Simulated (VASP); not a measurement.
Lu: single point with PBEsol

Lu:

```
Lu
1.0
     0.00000    3.58877    3.58877
     3.58877    0.00000    3.58877
     3.58877    3.58877    0.00000
Lu
2
Direct
  0.00000 0.00000 0.00000
  0.25000 0.25000 0.25000
```

This isn't the form of Lu at room conditions, which is hcp.

| Item | Value |
| --- | --- |
| Program | VASP 6.6.1 |
| Task | single point |
| Functional | PBEsol |
| Potentials or basis | VASP PAW PBE potentials, release 64 (Lu) |
| Cutoff | 600 eV |
| k mesh | 6 × 6 × 6 |
| Occupations | methfessel-paxton, width 0.1 eV |
| Spin | no spin polarisation |

```yaml
Pressure: 0.0 GPa
Band_gap_on_the_k_mesh: zero (bands 25 and 26 overlap by 1.21 eV)
```

Levels at points of the mesh, in eV from the Fermi level:
```
           k point  band 22  band 23  band 24  band 25  band 26  band 27
(0.00, 0.00, 0.00)    -5.70    -4.57     0.33     0.33     0.51     0.51
(0.50, 0.00, 0.00)    -5.71    -2.87    -0.92     0.26     0.26     0.28
(0.50, 0.50, 0.00)    -5.72    -1.42    -1.42    -0.63    -0.63     0.86
```

Wall time 70 s on 1 thread of Intel(R) Xeon(R) Processor (Emerald Rapids), on a shared host, peak memory 0.27 GiB.

Caveat: the PAW data sets were made with another functional, which shifts forces and pressure a little; spin-orbit coupling is left out, which moves the levels of the heavy elements.
